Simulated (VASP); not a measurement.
# Mo2Pd (Fd-3m) in VASP: single point with PBE

Aim: the single point of Mo2Pd with PBE.

Everything below comes from runs of VASP 6.6.1. Logs are shortened: lines on timing, memory, paths and dates and some standing lists are left out, and cuts for length are marked.

## 1. The cell of the first run

It takes space group Fd-3m (No. 227, cubic). The conventional cell has a = 7.562 Å, b = 7.562 Å, c = 7.562 Å, α = 90.00°, β = 90.00°, γ = 90.00°. Pd (site symmetry -43m) has 12 Mo at 3.13 Å and 4 Pd at 3.27 Å within 4.1 Å. Within 3.5 Å of Mo (site symmetry -3m) lie 6 Mo at 2.67 Å and 6 Pd at 3.13 Å.

## 2. Single point, PBE

File INCAR:

```
ALGO     = Normal         # electronic algorithm
EDIFF    = 1E-6           # SCF threshold, eV
ENCUT    = 500            # plane-wave cutoff, eV
GGA      = PE             # functional
GGA_COMPAT= F            
ISIF     = 2              # what is computed and relaxed
ISMEAR   = -1             # smearing method
LASPH    = T              # aspherical terms in the spheres
LCHARG   = F              # write CHGCAR
LREAL    = F              # projectors in reciprocal space
LWAVE    = F              # write WAVECAR
NBANDS   = 47             # bands
NELM     = 120            # most SCF steps
PREC     = Accurate       # precision mode
SIGMA    = 0.0198         # smearing width, eV
```

File KPOINTS:

```
k-points
0
Gamma
  8 8 8
```

File POSCAR:

```
Mo2Pd
1.0
    0.0000000000      3.7807850000      3.7807850000
    3.7807850000      0.0000000000      3.7807850000
    3.7807850000      3.7807850000      0.0000000000
Pd Mo
2 4
Direct
    0.0000000000      0.0000000000      0.0000000000
    0.2500000000      0.2500000000      0.2500000000
    0.6250000000      0.6250000000      0.6250000000
    0.1250000000      0.6250000000      0.6250000000
    0.6250000000      0.6250000000      0.1250000000
    0.6250000000      0.1250000000      0.6250000000
```

Potentials or basis: VASP PAW PBE potentials, release 64 (Pd, Mo_sv).

Started as:

```console
> cat potpaw_PBE.64/Pd/POTCAR potpaw_PBE.64/Mo_sv/POTCAR > POTCAR
> mpirun -np 1 vasp_std > vasp.out
```

OUTCAR:

```text
EDIFF = 1E-6
   ENCUT = 500
   GGA = PE
   ISIF = 2
   ISMEAR = -1
   LASPH = T
   LREAL = F
   NELM = 120
   PREC = Accurate

 ion  position               nearest neighbor table
   1  0.000  0.000  0.000-   3 3.13   3 3.13   4 3.13   5 3.13   6 3.13   4 3.13   6 3.13   5 3.13
                             5 3.13   3 3.13   4 3.13   6 3.13   2 3.27   2 3.27   2 3.27   2 3.27
   2  0.250  0.250  0.250-   4 3.13   5 3.13   6 3.13   3 3.13   3 3.13   6 3.13   3 3.13   5 3.13
                             4 3.13   5 3.13   4 3.13   6 3.13   1 3.27   1 3.27   1 3.27   1 3.27
   3  0.625  0.625  0.625-   4 2.67   5 2.67   6 2.67   5 2.67   6 2.67   4 2.67   1 3.13   2 3.13
                             1 3.13   2 3.13   1 3.13   2 3.13
   4  0.125  0.625  0.625-   3 2.67   5 2.67   6 2.67   3 2.67   5 2.67   6 2.67   1 3.13   2 3.13
                             1 3.13   2 3.13   2 3.13   1 3.13
   5  0.625  0.625  0.125-   3 2.67   3 2.67   4 2.67   6 2.67   6 2.67   4 2.67   1 3.13   2 3.13
                             1 3.13   2 3.13   1 3.13   2 3.13
   6  0.625  0.125  0.625-   3 2.67   5 2.67   3 2.67   4 2.67   5 2.67   4 2.67   1 3.13   2 3.13
                             1 3.13   2 3.13   1 3.13   2 3.13

  LATTYP: Found a face centered cubic cell.
 ALAT       =     7.5615700000

  Lattice vectors:

 A1 = (   0.0000000000,   3.7807850000,   3.7807850000)
 A2 = (   3.7807850000,   0.0000000000,   3.7807850000)
 A3 = (   3.7807850000,   3.7807850000,   0.0000000000)

Analysis of symmetry for initial positions (statically):
=====================================================================
 Subroutine PRICEL returns:
 Original cell was already a primitive cell.

 Routine SETGRP: Setting up the symmetry group for a
 face centered cubic supercell.

 Subroutine GETGRP returns: Found 48 space group operations
 (whereof 24 operations were pure point group operations)
 out of a pool of 48 trial point group operations.

The static configuration has the point symmetry T_d .
 The point group associated with its full space group is O_h .

Analysis of symmetry for dynamics (positions and initial velocities):
=====================================================================
 Subroutine PRICEL returns:
 Original cell was already a primitive cell.

 Routine SETGRP: Setting up the symmetry group for a
 face centered cubic supercell.

 Subroutine GETGRP returns: Found 48 space group operations
 (whereof 24 operations were pure point group operations)
 out of a pool of 48 trial point group operations.

The dynamic configuration has the point symmetry T_d .
 The point group associated with its full space group is O_h .

 Subroutine INISYM returns: Found 48 space group operations
 (whereof 24 operations are pure point group operations),
 and found     1 'primitive' translations

----------------------------------------------------------------------------------------

                                     Primitive cell

  volume of cell :     108.0876

  direct lattice vectors                    reciprocal lattice vectors
     0.000000000  3.780785000  3.780785000    -0.132247668  0.132247668  0.132247668
     3.780785000  0.000000000  3.780785000     0.132247668 -0.132247668  0.132247668
     3.780785000  3.780785000  0.000000000     0.132247668  0.132247668 -0.132247668

  length of vectors
     5.346837423  5.346837423  5.346837423     0.229059680  0.229059680  0.229059680

  position of ions in fractional coordinates (direct lattice)
     0.000000000  0.000000000  0.000000000
     0.250000000  0.250000000  0.250000000
     0.625000000  0.625000000  0.625000000
     0.125000000  0.625000000  0.625000000
     0.625000000  0.625000000  0.125000000
     0.625000000  0.125000000  0.625000000

  ion indices of the primitive-cell ions
   primitive index   ion index
                 1           1
                 2           2
                 3           3
                 4           4
                 5           5
                 6           6

----------------------------------------------------------------------------------------

 KPOINTS: k-points

Automatic generation of k-mesh.
 Grid dimensions read from file:
 generate k-points for:    8    8    8

 Generating k-lattice:

  Cartesian coordinates                     Fractional coordinates (reciprocal lattice)
    -0.016530959  0.016530959  0.016530959     0.125000000  0.000000000  0.000000000
     0.016530959 -0.016530959  0.016530959     0.000000000  0.125000000  0.000000000
     0.016530959  0.016530959 -0.016530959     0.000000000  0.000000000  0.125000000

  Length of vectors
     0.028632460  0.028632460  0.028632460

  Shift w.r.t. Gamma in fractional coordinates (k-lattice)
     0.000000000  0.000000000  0.000000000

 Subroutine IBZKPT returns following result:
 ===========================================

 Found     29 irreducible k-points:

 Following reciprocal coordinates:
            Coordinates               Weight
  0.000000  0.000000  0.000000      1.000000
  0.125000  0.000000  0.000000      8.000000
  0.250000  0.000000  0.000000      8.000000
  0.375000  0.000000  0.000000      8.000000
  0.500000  0.000000  0.000000      4.000000
  0.125000  0.125000  0.000000      6.000000
[... 16 lines left out ...]
  0.500000  0.250000  0.125000     48.000000
 -0.375000  0.250000  0.125000     24.000000
 [... further k-points ...]
   k-points           NKPTS =     29   k-points in BZ     NKDIM =     29   number of bands    NBANDS=     47
   number of dos      NEDOS =    301   number of ions     NIONS =      6
   total plane-waves  NPLWV =  64000
   dimension x,y,z NGX =    40 NGY =   40 NGZ =   40
   dimension x,y,z NGXF=    80 NGYF=   80 NGZF=   80
   ions per type =               2   4
   NGX,Y,Z   is equivalent  to a cutoff of  12.44, 12.44, 12.44 a.u.
   NGXF,Y,Z  is equivalent  to a cutoff of  24.87, 24.87, 24.87 a.u.
 SYSTEM =  unknown system
   PREC   = accura    normal or accurate (medium, high low for compatibility)
   ISTART =      0    job   : 0-new  1-cont  2-samecut
   ICHARG =      2    charge: 1-file 2-atom 10-const
   ISPIN  =      1    spin polarized calculation?
   LNONCOLLINEAR =      F non collinear calculations
   LSORBIT =      F    spin-orbit coupling
   LASPH  =      T    aspherical Exc in radial PAW
   ENCUT  =  500.0 eV  36.75 Ry    6.06 a.u.   9.75  9.75  9.75*2*pi/ulx,y,z
   NELM   =    120;   NELMIN=  2; NELMDL= -5     # of ELM steps
   EDIFF  = 0.1E-05   stopping-criterion for ELM
   LREAL  =      F    real-space projection
   EDIFFG = 0.1E-04   stopping-criterion for IOM
   NSW    =      0    number of steps for IOM
   IBRION =     -1    ionic relax: 0-MD 1-quasi-New 2-CG
   NFREE  =      0    steps in history (QN), initial steepest desc. (CG)
   ISIF   =      2    stress and relaxation
   ISYM   =      2    0-nonsym 1-usesym 2-fastsym
   POTIM  = 0.5000    time-step for ionic-motion
   TEBEG  =    0.0;   TEEND  =   0.0 temperature during run
   PSTRESS=    0.0 pullay stress
   NELECT =      76.0000    total number of electrons
   NUPDOWN=      -1.0000    fix difference up-down
   EMIN   =  10.00;   EMAX   =-10.00  energy-range for DOS
   EFERMI =   0.00;   METHOD = LEGACY
   ISMEAR =    -1;   SIGMA  =   0.02  broadening in eV -4-tet -1-fermi 0-gaus
   EFERMI_NEDOS =   21; number of points for ismear=-14 and -15
   IALGO  =     38    algorithm
   IMIX   =      4    mixing-type and parameters
     AMIX     =   0.40;   BMIX     =  1.00
     AMIX_MAG =   1.60;   BMIX_MAG =  1.00
  volume/ion in A,a.u.               =      18.01       121.57
  Fermi-wavevector in a.u.,A,eV,Ry     =   1.455752  2.750972 28.833654  2.119214
  Thomas-Fermi vector in A             =   2.572750
   LORBIT       =      0    0 simple, 1 ext, 2 COOP (PROOUT), +10 PAW based schemes
   GGA     = PE    functional components
   LHFCALC =     F    Hartree Fock is set to
   AEXX    =    0.0000 exact exchange contribution
   IVDW    =     0    specifies the selected vdW correction
   LEPSILON=     F    determine dielectric tensor
   LRPA    =     F    only Hartree local field effects (RPA)
 non-spin polarized calculation
  energy-cutoff  :      500.00
  volume of cell :      108.09
 maximum number of plane-waves:      2778
   NGX = 19   NGY = 19   NGZ = 19

 number of electron      75.9999986 magnetization

 Free energy of the ion-electron system (eV)
  ---------------------------------------------------
  ext. energy  EPLUGINS =         0.00000000
  ---------------------------------------------------
  free energy    TOTEN  =       -52.03386551 eV

  energy without entropy =      -52.02817512  energy(sigma->0) =      -52.03102032

 E-fermi :   9.3538     XC(G=0): -12.3339

 val. band max:        9.3289225747   @ k =   0.5000   0.3750   0.1250
 cond. band min:       9.3702828400   @ k =  -0.2500   0.2500   0.0000
 fundamental gap:      0.0413602653
 Fermi energy:         9.3538297397

 k-point     1 :       0.0000    0.0000    0.0000
  band No.  band energies     occupation
      1     -51.8038      2.00000
      2     -51.5222      2.00000
      3     -51.5222      2.00000
      4     -51.5222      2.00000
      5     -26.8371      2.00000
      6     -26.1473      2.00000
[... 39 lines left out ...]
     46      12.9103      0.00000
     47      12.9103      0.00000

 k-point     2 :       0.1250    0.0000    0.0000
  band No.  band energies     occupation
      1     -51.7961      2.00000
      2     -51.5304      2.00000
      3     -51.5222      2.00000
      4     -51.5222      2.00000
      5     -26.7966      2.00000
      6     -26.1355      2.00000
[... 39 lines left out ...]
     46      12.7081      0.00000
     47      12.8452      0.00000

 k-point     3 :       0.2500    0.0000    0.0000
  band No.  band energies     occupation
      1     -51.7750      2.00000
      2     -51.5525      2.00000
      3     -51.5223      2.00000
      4     -51.5223      2.00000
      5     -26.6937      2.00000
      6     -26.0901      2.00000
[... 1039 lines left out ...]
     46      11.4899      0.00000
     47      11.8860      0.00000

 k-point    24 :      -0.3750    0.2500    0.1250
  band No.  band energies     occupation
      1     -51.7144      2.00000
      2     -51.6150      2.00000
      3     -51.5225      2.00000
      4     -51.5224      2.00000
      5     -26.4309      2.00000
      6     -26.0504      2.00000
[... 39 lines left out ...]
     46      11.3936      0.00000
     47      11.4199      0.00000

 [... further k-points ...]

------------------------ aborting loop because EDIFF is reached ----------------------------------------

  FORCE on cell =-STRESS in cart. coord.  units (eV):
  Direction    XX          YY          ZZ          XY          YZ          ZX
  --------------------------------------------------------------------------------------
  -------------------------------------------------------------------------------------
  Total      -11.0443750    -11.0443750    -11.0443750      0.0000000     -0.0000000      0.0000000
  in kB     -163.7102181   -163.7102181   -163.7102181      0.0000000     -0.0000000      0.0000000
  external PRESSURE =    -163.7102181 kB  Pullay stress =       0.0000000 kB

 VOLUME and BASIS-vectors are now :
 -----------------------------------------------------------------------------
  energy-cutoff  :      500.00
  volume of cell :      108.09
      direct lattice vectors                 reciprocal lattice vectors
     0.000000000  3.780785000  3.780785000    -0.132247668  0.132247668  0.132247668
     3.780785000  0.000000000  3.780785000     0.132247668 -0.132247668  0.132247668
     3.780785000  3.780785000  0.000000000     0.132247668  0.132247668 -0.132247668

 POSITION                                       TOTAL-FORCE (eV/Angst)
 -----------------------------------------------------------------------------------
      0.00000      0.00000      0.00000         0.000000      0.000000      0.000000
      1.89039      1.89039      1.89039        -0.000000     -0.000000     -0.000000
      4.72598      4.72598      4.72598         0.000000      0.000000     -0.000000
      4.72598      2.83559      2.83559         0.000000      0.000000     -0.000000
      2.83559      2.83559      4.72598         0.000000      0.000000     -0.000000
      2.83559      4.72598      2.83559         0.000000      0.000000     -0.000000
 -----------------------------------------------------------------------------------
    total drift:                                0.000000      0.000000      0.000000

  FREE ENERGIE OF THE ION-ELECTRON SYSTEM (eV)
  ---------------------------------------------------
  free  energy   TOTEN  =       -52.0338655115 eV

  energy  without entropy=      -52.0281751233  energy(sigma->0) =      -52.03102032
```

Wall time 2.9 min (1 thread of Intel Xeon 8481C, shared host); peak memory 0.31 GiB.

Results:

| Property | Result |
| --- | --- |
| Free energy | -52.0339 eV |
| Pressure | -16.4 GPa |
| Band gap on the k mesh | zero (bands 38 and 39 overlap by 1.96 eV) |

Caveat: the cell stands under tension.

The gap in the log of VASP goes by the Fermi energy; the results here count the filled bands.